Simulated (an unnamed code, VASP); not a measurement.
**Two plane-wave programs on Mg**

```
Mg
1.0
     3.04162    0.00000    0.00000
    -1.52081    2.63412    0.00000
     0.00000    0.00000   14.99792
Mg
1
Direct
  0.00000 0.00000 0.00000
```

Alike in both runs: functional PBE; k mesh 12 × 12 × 4; occupations gaussian, width 0.1 eV; no spin polarisation.

The unnamed code relaxed the structure, and its values are those at the end. VASP's run is a single point on that final structure, the one shown.

|  | VASP | unnamed code |
| --- | --- | --- |
| version | VASP 6.6.1 | unnamed code |
| potentials or method | VASP PAW PBE potentials, release 64 (Mg), cutoff 520 eV | scalar-relativistic, plane waves, PAW |
| valence electrons in the cell | 2 | 10 |

|  | VASP | unnamed code | unnamed code less VASP |
| --- | --- | --- | --- |
| gap on the k mesh at the Fermi level (eV) | none | none | - |
| pressure (GPa) | 0.0 | 0.0 | +0.01 |

A gap of «none» marks a metal or a gap that the smearing closes. VASP's potentials hold 2 valence electrons a cell and the unnamed code's 10, so a difference there can come from the potentials and not from the codes.

Time and hardware:

- unnamed code: 5.1 s of wall time on 2 threads of an Intel Xeon Platinum 8488C (Sapphire Rapids), started by `dft run input.yaml --threads 2 --pin off --max-ram 5120MiB --backend cpu --events-out ev --progress --plain --runs-dir out`.

Each run was timed once on a shared host, so it is rough. The unnamed code's time covers its whole relaxation, of 4 steps. The unnamed code was a development build.
